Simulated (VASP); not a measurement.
# Ti (Fm-3m) in VASP: further runs, part 2 of 2

VASP 6.6.1. The steps go on from the part before.

### Step 3. Single point, LDA, collinear spin (18.89 Å³/atom)

Contents of INCAR:

```
SYSTEM = Ti
PREC     = Accurate       ! precision mode
ENCUT    = 520            ! plane-wave cutoff, eV
EDIFF    = 1E-6           ! SCF threshold, eV
ISMEAR   = 0              ! smearing method
SIGMA    = 0.15           ! smearing width, eV
LREAL    = .False.        ! projectors in reciprocal space
LASPH    = .True.         ! aspherical terms in the spheres
NELM     = 150            ! most SCF steps
ALGO     = Normal         ! electronic algorithm
ISIF     = 2              ! what is computed and relaxed
LWAVE    = .False.        ! write WAVECAR
LCHARG   = .False.        ! write CHGCAR
ISPIN    = 2              ! spin polarisation
MAGMOM   = 0.875          ! initial moments
LORBIT   = 11             ! projections on sites
NUPDOWN  = 0.875          ! fixed moment
LMAXMIX  = 4              ! l up to which the mixer works
GGA      = CA             ! functional
NBANDS   = 16             ! bands
```

Contents of KPOINTS:

```
Automatic mesh
0
Gamma
  22 22 22
  0 0 0
```

Contents of POSCAR:

```
Ti
1.0
    0.0000000000      2.1140031667      2.1140031667
    2.1140031667      0.0000000000      2.1140031667
    2.1140031667      2.1140031667      0.0000000000
Ti
1
Direct
    0.0000000000      0.0000000000      0.0000000000
```

Potentials or basis: VASP PAW LDA potentials, release 64 (Ti_sv).

Run with:

```console
$ cat potpaw_LDA.64/Ti_sv/POTCAR > POTCAR
$ mpirun -np 1 vasp_std > vasp.out
```

OUTCAR:

```text
SYSTEM = Ti
   PREC = Accurate
   ENCUT = 520
   EDIFF = 1E-6
   ISMEAR = 0
   LREAL = .False.
   LASPH = .True.
   NELM = 150
   ISIF = 2
   ISPIN = 2
   LORBIT = 11
   NUPDOWN = 0.875
   GGA = CA

 ion  position               nearest neighbor table
   1  0.000  0.000  0.000-

  LATTYP: Found a face centered cubic cell.
 ALAT       =     4.2280063334

  Lattice vectors:

 A1 = (   0.0000000000,   2.1140031667,   2.1140031667)
 A2 = (   2.1140031667,   0.0000000000,   2.1140031667)
 A3 = (   2.1140031667,   2.1140031667,   0.0000000000)

Analysis of symmetry for initial positions (statically):
=====================================================================
 Subroutine PRICEL returns:
 Original cell was already a primitive cell.

 Routine SETGRP: Setting up the symmetry group for a
 face centered cubic supercell.

 Subroutine GETGRP returns: Found 48 space group operations
 (whereof 48 operations were pure point group operations)
 out of a pool of 48 trial point group operations.

The static configuration has the point symmetry O_h .

Analysis of symmetry for dynamics (positions and initial velocities):
=====================================================================
 Subroutine PRICEL returns:
 Original cell was already a primitive cell.

 Routine SETGRP: Setting up the symmetry group for a
 face centered cubic supercell.

 Subroutine GETGRP returns: Found 48 space group operations
 (whereof 48 operations were pure point group operations)
 out of a pool of 48 trial point group operations.

The dynamic configuration has the point symmetry O_h .

Analysis of structural, dynamic, and magnetic symmetry:
=====================================================================
 Subroutine PRICEL returns:
 Original cell was already a primitive cell.

 Routine SETGRP: Setting up the symmetry group for a
 face centered cubic supercell.

 Subroutine GETGRP returns: Found 48 space group operations
 (whereof 48 operations were pure point group operations)
[... 128 lines left out ...]
   IVDW    =     0    specifies the selected vdW correction
   LEPSILON=     F    determine dielectric tensor
   LRPA    =     F    only Hartree local field effects (RPA)
 spin polarized calculation
 Gauss-broadening in eV      SIGMA  =   0.15
  energy-cutoff  :      520.00
  volume of cell :       18.89
 maximum number of plane-waves:       532
   NGX = 11   NGY = 11   NGZ = 11

 number of electron      12.0000001 magnetization       0.8750000

 Free energy of the ion-electron system (eV)
  ---------------------------------------------------
  ext. energy  EPLUGINS =         0.00000000
  ---------------------------------------------------
  free energy    TOTEN  =        -8.27321060 eV

  energy without entropy =       -8.25422731  energy(sigma->0) =       -8.26371896

 E-fermi :   6.9284     XC(G=0): -11.3710

 val. band max:        7.3322977378   @ k =  -0.4545   0.3182   0.0455
 cond. band min:       6.9301184238   @ k =   0.4091   0.2727   0.1364
 fundamental gap:     -0.4021793139
 Fermi energy:         7.3345224463

 spin component 1

 k-point     1 :       0.0000    0.0000    0.0000
  band No.  band energies     occupation
      1     -49.2258      1.00000
      2     -25.5446      1.00000
      3     -25.5446      1.00000
      4     -25.5446      1.00000
      5       1.0553      1.00000
      6       7.6781      0.00060
[... 435 lines left out ...]
      5       4.4940      1.00000
      6       7.2756      0.71075
[... 8 lines left out ...]
     15      28.0462      0.00000
     16      28.2498      0.00000

 [... further k-points ...]

 spin component 2

 k-point     1 :       0.0000    0.0000    0.0000
  band No.  band energies     occupation
      1     -48.7284      1.00000
      2     -25.0482      1.00000
      3     -25.0482      1.00000
      4     -25.0482      1.00000
      5       1.5746      1.00000
      6       8.2309      0.00000
[... 435 lines left out ...]
      5       5.0507      1.00000
      6       7.7623      0.00000
[... 8 lines left out ...]
     15      28.5324      0.00000
     16      28.7393      0.00000

 [... further k-points ...]
[... 5 lines left out ...]
  --------------------------------------------------------------------------------------
  -------------------------------------------------------------------------------------
  Total       -1.5735690     -1.5735690     -1.5735690      0.0000000     -0.0000000      0.0000000
  in kB     -133.4287726   -133.4287726   -133.4287726      0.0000000     -0.0000000      0.0000000
  external PRESSURE =    -133.4287726 kB  Pullay stress =       0.0000000 kB

 VOLUME and BASIS-vectors are now :
 -----------------------------------------------------------------------------
  energy-cutoff  :      520.00
  volume of cell :       18.89
      direct lattice vectors                 reciprocal lattice vectors
     0.000000000  2.114003167  2.114003167    -0.236518094  0.236518094  0.236518094
     2.114003167  0.000000000  2.114003167     0.236518094 -0.236518094  0.236518094
     2.114003167  2.114003167  0.000000000     0.236518094  0.236518094 -0.236518094

 POSITION                                       TOTAL-FORCE (eV/Angst)
 -----------------------------------------------------------------------------------
      0.00000      0.00000      0.00000         0.000000      0.000000      0.000000
 -----------------------------------------------------------------------------------
    total drift:                                0.000000      0.000000      0.000000

  FREE ENERGIE OF THE ION-ELECTRON SYSTEM (eV)
  ---------------------------------------------------
  free  energy   TOTEN  =        -8.2732106032 eV

  energy  without entropy=       -8.2542273079  energy(sigma->0) =       -8.26371896

 total charge

# of ion       s       p       d       tot
------------------------------------------
    1        2.236   6.098   1.867  10.201

 magnetization (x)

# of ion       s       p       d       tot
------------------------------------------
    1        0.005   0.051   0.539   0.595
```

OSZICAR:

```text
N       E                     dE             d eps       ncg     rms          rms(c)
DAV:   1     0.905061403598E+02    0.90506E+02   -0.56703E+03 21056   0.834E+02
DAV:   2    -0.505765993321E+01   -0.95564E+02   -0.91524E+02 23336   0.247E+02
DAV:   3    -0.925053329536E+01   -0.41929E+01   -0.41638E+01 25392   0.516E+01
DAV:   4    -0.932885341030E+01   -0.78320E-01   -0.78291E-01 24976   0.670E+00
DAV:   5    -0.933047274848E+01   -0.16193E-02   -0.16193E-02 25400   0.845E-01    0.787E+00
DAV:   6    -0.827396495066E+01    0.10565E+01   -0.12365E+00 21768   0.160E+01    0.234E+00
DAV:   7    -0.826886424030E+01    0.51007E-02   -0.10710E-01 27256   0.285E+00    0.136E+00
DAV:   8    -0.827010457246E+01   -0.12403E-02   -0.16419E-02 21968   0.134E+00    0.790E-01
DAV:   9    -0.827295627309E+01   -0.28517E-02   -0.96252E-03 21600   0.875E-01    0.182E-01
DAV:  10    -0.827316967793E+01   -0.21340E-03   -0.43272E-04 26600   0.175E-01    0.505E-02
DAV:  11    -0.827320309809E+01   -0.33420E-04   -0.63032E-05 23440   0.602E-02    0.254E-02
DAV:  12    -0.827321113886E+01   -0.80408E-05   -0.24190E-05 23976   0.364E-02    0.720E-03
DAV:  13    -0.827321060324E+01    0.53562E-06   -0.24757E-06 24440   0.103E-02
   1 F= -.82732106E+01 E0= -.82637190E+01  d E =-.189833E-01  mag=     0.8750
```

It took 60 s on 1 thread of Intel Xeon 6975P-C (Granite Rapids), shared host; peak memory 0.25 GiB.

What came out:

| Property | Result |
| --- | --- |
| Free energy | -8.2732 eV |
| Pressure | -13.3 GPa |
| Net moment | 0.88 μB per cell |
| Site moments | Ti +0.59 μB |
| Valence electrons inside the program's atomic spheres | Ti 10.20 |

Caveat: the cell stands under tension; the total moment is fixed, so each spin has its own Fermi level and the state may be an excited one.
